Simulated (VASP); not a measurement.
Write the native input for VASP 6.6.1 that does the following.

| Item | Value |
| --- | --- |
| Task | relaxation of cell and atoms |
| Functional | LDA |
| Potentials or basis | VASP PAW LDA potentials, release 64 (In_d) |
| Cutoff | 600 eV |
| k mesh | 11 × 11 × 11 |
| Occupations | fermi-dirac, width 0.05 eV |
| Spin | no spin polarisation |
| Target pressure | 5 GPa |
| Dipole correction | no |
| Further INCAR settings | ALGO = Normal; EDIFF = 1e-06; IBRION = 2; EDIFFG = -0.005; NSW = 32; ISIF = 3 |

The structure of In lies in POSCAR:

```
In
1.0
    0.0000000000      3.1090128728      3.1090128728
    3.1090128728      0.0000000000      3.1090128728
    3.1090128728      3.1090128728      0.0000000000
In
2
Direct
   -0.1250000000     -0.1250000000     -0.1250000000
    0.1250000000      0.1250000000      0.1250000000
```

This isn't the form of In at room conditions, which is tetragonal.

One way to write it, as run:

INCAR

```
PREC = Accurate
ENCUT = 600
EDIFF = 1E-6
ISMEAR = -1
SIGMA = 0.05
LREAL = F
LASPH = T
NELM = 100
ALGO = Normal
ISIF = 3
LWAVE = F
LCHARG = F
GGA = CA
IBRION = 2
NSW = 32
EDIFFG = -0.005
PSTRESS = 50.0
```

KPOINTS

```
Automatic mesh
0
Gamma
  11 11 11
```

Potentials or basis: VASP PAW LDA potentials, release 64 (In_d).

Command:

```sh
$ cat potpaw_LDA.64/In_d/POTCAR > POTCAR
$ mpirun -np 1 vasp_std > vasp.out
```

Results of the run:

```yaml
Relaxed_volume: 30.13 Å³/atom
Relaxed_cell: a = 4.401 Å, b = 4.401 Å, c = 4.401 Å, α = 60.00°, β = 60.00°, γ = 60.00°
Space_group_after_relaxing_to_0.1_Å: Fd-3m (No. 227)
Energy_change_on_relaxing_the_run_minimises_the_enthalpy: -2.6 meV/atom
Ionic_steps: 4
Pressure_after_relaxing: 5.0 GPa
Band_gap_on_the_k_mesh: zero (bands 13 and 14 overlap by 4.06 eV)
```

Caveat: the cell is relaxed towards a set pressure, so the run minimises the enthalpy, not the energy; spin-orbit coupling is left out, which moves the levels of the heavy elements.

It took 3.1 min on 1 thread of Oxide Virtual Turin-like Processor, on a shared host, peak memory 0.18 GiB.
